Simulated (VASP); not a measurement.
# NaCl (Pm-3m) in VASP: elastic constants with LDA

Aim: the elastic constants of NaCl with LDA.

All numbers are computed with VASP 6.6.1; they aren't measurements. Logs are shortened: lines on timing, memory, paths and dates and some standing lists are left out, and cuts for length are marked.

## Step 1: The cell of the first run

It takes space group Pm-3m (No. 221, cubic). The conventional cell has a = 2.970 Å, b = 2.970 Å, c = 2.970 Å, α = 90.00°, β = 90.00°, γ = 90.00°. Within 3.4 Å of Na (site symmetry m-3m) lie 8 Cl at 2.57 Å and 6 Na at 2.97 Å. Within 3.4 Å of Cl (site symmetry m-3m) lie 8 Na at 2.57 Å and 6 Cl at 2.97 Å.

## Step 2: Elastic constants, LDA

Input file INCAR:

```
SYSTEM = NaCl
ALGO = Normal
EDIFF = 1E-8
ENCUT = 500
GGA_COMPAT = .False.
IBRION = 6
ISIF = 3
ISMEAR = 0
LASPH = .True.
LCHARG = .False.
LREAL = .False.
LWAVE = .False.
NBANDS = 14
NELM = 120
NFREE = 2
NSW = 1
POTIM = 0.015
PREC = Accurate
SIGMA = 0.01
```

Input file KPOINTS:

```
k-points
0
Gamma
  8 8 8
  0 0 0
```

Input file POSCAR:

```
NaCl
1.0
    2.9702005126      0.0000000000      0.0000000000
    0.0000000000      2.9702005126      0.0000000000
    0.0000000000      0.0000000000      2.9702005126
Na Cl
1 1
Direct
    0.0000000000      0.0000000000      0.0000000000
    0.5000000000      0.5000000000      0.5000000000
```

Potentials or basis: VASP PAW LDA potentials, release 64 (Na_pv, Cl).

Run with:

```sh
$ cat potpaw_LDA.64/Na_pv/POTCAR potpaw_LDA.64/Cl/POTCAR > POTCAR
$ mpirun -np 1 vasp_std > vasp.out
```

OUTCAR:

```text
SYSTEM = NaCl
   EDIFF = 1E-8
   ENCUT = 500
   IBRION = 6
   ISIF = 3
   ISMEAR = 0
   LASPH = .True.
   LREAL = .False.
   NELM = 120
   NFREE = 2
   NSW = 1
   POTIM = 0.015
   PREC = Accurate

 ion  position               nearest neighbor table
   1  0.000  0.000  0.000-   2 2.57   2 2.57   2 2.57   2 2.57   2 2.57   2 2.57   2 2.57   2 2.57

   2  0.500  0.500  0.500-   1 2.57   1 2.57   1 2.57   1 2.57   1 2.57   1 2.57   1 2.57   1 2.57

  LATTYP: Found a simple cubic cell.
 ALAT       =     2.9702005126

  Lattice vectors:

 A1 = (   2.9702005126,   0.0000000000,   0.0000000000)
 A2 = (   0.0000000000,   2.9702005126,   0.0000000000)
 A3 = (   0.0000000000,   0.0000000000,   2.9702005126)

Analysis of symmetry for initial positions (statically):
=====================================================================
 Subroutine PRICEL returns:
 Original cell was already a primitive cell.

 Routine SETGRP: Setting up the symmetry group for a
 simple cubic supercell.

 Subroutine GETGRP returns: Found 48 space group operations
 (whereof 48 operations were pure point group operations)
 out of a pool of 48 trial point group operations.

The static configuration has the point symmetry O_h .

Analysis of symmetry for dynamics (positions and initial velocities):
=====================================================================
 Subroutine PRICEL returns:
 Original cell was already a primitive cell.

 Routine SETGRP: Setting up the symmetry group for a
 simple cubic supercell.

 Subroutine GETGRP returns: Found 48 space group operations
 (whereof 48 operations were pure point group operations)
 out of a pool of 48 trial point group operations.

The dynamic configuration has the point symmetry O_h .

 Subroutine INISYM returns: Found 48 space group operations
 (whereof 48 operations are pure point group operations),
 and found     1 'primitive' translations

----------------------------------------------------------------------------------------

                                     Primitive cell

  volume of cell :      26.2034

  direct lattice vectors                    reciprocal lattice vectors
     2.970200513  0.000000000  0.000000000     0.336677607  0.000000000  0.000000000
     0.000000000  2.970200513  0.000000000     0.000000000  0.336677607  0.000000000
     0.000000000  0.000000000  2.970200513     0.000000000  0.000000000  0.336677607

  length of vectors
     2.970200513  2.970200513  2.970200513     0.336677607  0.336677607  0.336677607

  position of ions in fractional coordinates (direct lattice)
     0.000000000  0.000000000  0.000000000
     0.500000000  0.500000000  0.500000000

  ion indices of the primitive-cell ions
   primitive index   ion index
                 1           1
                 2           2

----------------------------------------------------------------------------------------

 KPOINTS: k-points

Automatic generation of k-mesh.
 Grid dimensions read from file:
 generate k-points for:    8    8    8

 Generating k-lattice:

  Cartesian coordinates                     Fractional coordinates (reciprocal lattice)
     0.042084701  0.000000000  0.000000000     0.125000000  0.000000000  0.000000000
     0.000000000  0.042084701  0.000000000     0.000000000  0.125000000  0.000000000
     0.000000000  0.000000000  0.042084701     0.000000000  0.000000000  0.125000000

  Length of vectors
     0.042084701  0.042084701  0.042084701

  Shift w.r.t. Gamma in fractional coordinates (k-lattice)
     0.000000000  0.000000000  0.000000000

 Subroutine IBZKPT returns following result:
 ===========================================

 Found     35 irreducible k-points:

 Following reciprocal coordinates:
            Coordinates               Weight
[... 55 lines left out ...]
   NUPDOWN=      -1.0000    fix difference up-down
   EMIN   =  10.00;   EMAX   =-10.00  energy-range for DOS
   EFERMI =   0.00;   METHOD = LEGACY
   ISMEAR =     0;   SIGMA  =   0.01  broadening in eV -4-tet -1-fermi 0-gaus
   EFERMI_NEDOS =   21; number of points for ismear=-14 and -15
   IALGO  =     38    algorithm
   IMIX   =      4    mixing-type and parameters
     AMIX     =   0.40;   BMIX     =  1.00
     AMIX_MAG =   1.60;   BMIX_MAG =  1.00
  volume/ion in A,a.u.               =      13.10        88.41
  Fermi-wavevector in a.u.,A,eV,Ry     =   1.328409  2.510329 24.009792  1.764670
  Thomas-Fermi vector in A             =   2.457648
   LORBIT       =      0    0 simple, 1 ext, 2 COOP (PROOUT), +10 PAW based schemes
   GGA     = CA    functional components
   LHFCALC =     F    Hartree Fock is set to
   AEXX    =    0.0000 exact exchange contribution
   IVDW    =     0    specifies the selected vdW correction
   LEPSILON=     F    determine dielectric tensor
   LRPA    =     F    only Hartree local field effects (RPA)
 finite differences with symmetry
 non-spin polarized calculation
 Gauss-broadening in eV      SIGMA  =   0.01
  energy-cutoff  :      500.00
  volume of cell :       26.20
 maximum number of plane-waves:       691
 NGX is ok and might be reduce to    24

--------------------------------------- Ionic step        1  -------------------------------------------

 number of electron      13.9999990 magnetization

 Free energy of the ion-electron system (eV)
  ---------------------------------------------------
  ext. energy  EPLUGINS =         0.00000000
  ---------------------------------------------------
  free energy    TOTEN  =        -6.27370359 eV

  energy without entropy =       -6.27370359  energy(sigma->0) =       -6.27370359

------------------------ aborting loop because EDIFF is reached ----------------------------------------

  FORCE on cell =-STRESS in cart. coord.  units (eV):
  Direction    XX          YY          ZZ          XY          YZ          ZX
  --------------------------------------------------------------------------------------
  -------------------------------------------------------------------------------------
  Total        5.2523107      5.2523107      5.2523107     -0.0000000     -0.0000000      0.0000000
  in kB      321.1468624    321.1468624    321.1468624     -0.0000000     -0.0000000      0.0000000
  external PRESSURE =     321.1468624 kB  Pullay stress =       0.0000000 kB
[... 89 lines left out ...]
  FREE ENERGIE OF THE ION-ELECTRON SYSTEM (eV)
  ---------------------------------------------------
  free  energy   TOTEN  =        -6.1892864830 eV

  energy  without entropy=       -6.1892864830  energy(sigma->0) =       -6.18928648

[... ionic steps 4 to 14 ...]

--------------------------------------- Ionic step       15  -------------------------------------------

 number of electron      13.9999993 magnetization

------------------------ aborting loop because EDIFF is reached ----------------------------------------
[... 67 lines left out ...]
--------------------------------------- Ionic step       17  -------------------------------------------

 number of electron      13.9999991 magnetization

 Free energy of the ion-electron system (eV)
  ---------------------------------------------------
  ext. energy  EPLUGINS =         0.00000000
  ---------------------------------------------------
  free energy    TOTEN  =        -6.27316226 eV

  energy without entropy =       -6.27316226  energy(sigma->0) =       -6.27316226

 E-fermi :   5.2003     XC(G=0): -11.3045

 val. band max:        5.0606375455   @ k =   0.0000   0.5000   0.5000
 cond. band min:       9.4972260464   @ k =   0.5000   0.5000   0.0000
 fundamental gap:      4.4365885009
 Fermi energy:         5.2002511540

 k-point     1 :       0.0000    0.0000    0.0000
  band No.  band energies     occupation
      1     -17.3109      2.00000
      2     -17.3109      2.00000
      3     -17.3109      2.00000
      4     -10.9372      2.00000
      5       3.9660      2.00000
      6       3.9660      2.00000
      7       3.9660      2.00000
      8      11.1496      0.00000
      9      12.0339      0.00000
     10      12.0349      0.00000
     11      22.5058      0.00000
     12      22.5068      0.00000
     13      22.5068      0.00000
     14      25.6094      0.00000
[... 377 lines left out ...]
      1     -17.5059      2.00000
      2     -17.4613      2.00000
      3     -17.2956      2.00000
      4      -8.9536      2.00000
      5       0.2155      2.00000
      6       0.9193      2.00000
      7       4.1761      2.00000
      8      10.3726      0.00000
      9      15.4409      0.00000
     10      15.7693      0.00000
     11      16.8360      0.00000
     12      21.1644      0.00000
     13      21.5351      0.00000
     14      25.9061      0.00000

 [... further k-points ...]
[... 5 lines left out ...]
  --------------------------------------------------------------------------------------
  -------------------------------------------------------------------------------------
  Total        5.2529188      5.2550613      5.2550613      0.0000000     -0.0000000      0.0000000
  in kB      321.1840448    321.3150463    321.3150463      0.0000000     -0.0000000      0.0000000
  external PRESSURE =     321.2713791 kB  Pullay stress =       0.0000000 kB
[... 17 lines left out ...]
  FREE ENERGIE OF THE ION-ELECTRON SYSTEM (eV)
  ---------------------------------------------------
  free  energy   TOTEN  =        -6.2731622577 eV

  energy  without entropy=       -6.2731622577  energy(sigma->0) =       -6.27316226

 INTERNAL STRAIN TENSORS FROM STRAINED CELLS
 ============================================

 INTERNAL STRAIN TENSOR FOR ION    1 for displacements in x,y,z  (eV/Angst):
          X           Y           Z          XY          YZ          ZX
  --------------------------------------------------------------------------------
  x     0.00000     0.00000     0.00000     0.00000     0.00000     0.00000
  y     0.00000     0.00000     0.00000     0.00000     0.00000     0.00000
  z     0.00000     0.00000     0.00000     0.00000     0.00000     0.00000

 INTERNAL STRAIN TENSORS FROM DISPLACED ATOMS
 ============================================

 INTERNAL STRAIN TENSOR FOR ION    1 for displacements in x,y,z  (eV/Angst):
          X           Y           Z          XY          YZ          ZX
  --------------------------------------------------------------------------------
  x     0.00000     0.00000     0.00000     0.00000     0.00000     0.00000
  y     0.00000     0.00000     0.00000     0.00000     0.00000     0.00000
  z     0.00000     0.00000     0.00000     0.00000     0.00000     0.00000

 INTERNAL STRAIN TENSOR FOR ION    2 for displacements in x,y,z  (eV/Angst):
          X           Y           Z          XY          YZ          ZX
  --------------------------------------------------------------------------------
  x     0.00000     0.00000     0.00000     0.00000     0.00000     0.00000
  y     0.00000     0.00000     0.00000     0.00000     0.00000     0.00000
  z     0.00000     0.00000     0.00000     0.00000     0.00000     0.00000

 Eigenvectors and eigenvalues of the dynamical matrix
 ----------------------------------------------------

   1 f  =    9.192884 THz    57.760596 2PiTHz  306.641613 cm-1    38.018697 meV
             X         Y         Z           dx          dy          dz
      0.000000  0.000000  0.000000     0.779065   -0.000000   -0.000000
      1.485100  1.485100  1.485100    -0.626943    0.000000    0.000000
[... 21 lines left out ...]
   6 f/i=    0.002982 THz     0.018736 2PiTHz    0.099465 cm-1     0.012332 meV
             X         Y         Z           dx          dy          dz
      0.000000  0.000000  0.000000     0.475401   -0.398053   -0.092765
      1.485100  1.485100  1.485100     0.590753   -0.494637   -0.115273

--------------------------------------------------------------------------------------------------------

 ELASTIC MODULI CONTR FROM IONIC RELAXATION (kBar)
 Direction    XX          YY          ZZ          XY          YZ          ZX
 --------------------------------------------------------------------------------
 XX           0.0000      0.0000      0.0000      0.0000      0.0000      0.0000
 YY           0.0000      0.0000      0.0000      0.0000      0.0000      0.0000
 ZZ           0.0000      0.0000      0.0000      0.0000      0.0000      0.0000
 XY           0.0000      0.0000      0.0000      0.0000      0.0000      0.0000
 YZ           0.0000      0.0000      0.0000      0.0000      0.0000      0.0000
 ZX           0.0000      0.0000      0.0000      0.0000      0.0000      0.0000
 --------------------------------------------------------------------------------

 TOTAL ELASTIC MODULI (kBar)
 Direction    XX          YY          ZZ          XY          YZ          ZX
 --------------------------------------------------------------------------------
 XX        2648.9977    613.4929    613.4929      0.0000     -0.0000      0.0000
 YY         613.4929   2648.9977    613.4929     -0.0000      0.0000      0.0000
 ZZ         613.4929    613.4929   2648.9977     -0.0000      0.0000     -0.0000
 XY           0.0000     -0.0000     -0.0000    405.0024      0.0000      0.0000
 YZ          -0.0000      0.0000      0.0000      0.0000    405.0024      0.0000
 ZX           0.0000      0.0000     -0.0000      0.0000      0.0000    405.0024
 --------------------------------------------------------------------------------
```

It took 2.8 min on 1 thread of AMD EPYC 7R13, shared host; peak memory 0.2 GiB.

What came out:

```
Elastic constants C11, C12, C44                         : 297, 93, 41 GPa
Voigt bulk modulus                                      : 161 GPa
Highest phonon frequency at Γ, LO-TO splitting left out : 307 cm⁻¹
```

Phonon frequencies in cm⁻¹ (negative: imaginary):
```tsv
q point	frequencies
(0.000, 0.000, 0.000)	0 0 0 307 307 307
```

Elastic tensor in Voigt notation (GPa, in the Cartesian axes of the cell as first typed):
```
297  93  93   0   0   0
 93 297  93   0   0   0
 93  93 297   0   0   0
  0   0   0  41   0   0
  0   0   0   0  41   0
  0   0   0   0   0  41
```

Clamped-ion elastic tensor (GPa):
```
297  93  93   0   0   0
 93 297  93   0   0   0
 93  93 297   0   0   0
  0   0   0  41   0   0
  0   0   0   0  41   0
  0   0   0   0   0  41
```

Note on the elastic constants: the cell is under a pressure of 32.1 GPa, the mean of the first three numbers on the first "in kB" line of OUTCAR. By the convention of its IBRION = 6 tables, VASP leaves the pressure out of the nine constants of the upper-left block (C11, C12, …, C33). The slopes of stress against strain, which give the moduli and decide stability, include it. So 32.1 GPa was added to those nine, and the others, such as C44, are unchanged. That makes C11 297 GPa in place of 265, and the Voigt bulk modulus 161 GPa in place of 129. The table in the OUTCAR excerpt is as VASP printed it.

Caveat: the cell is under stress, which shifts elastic constants.
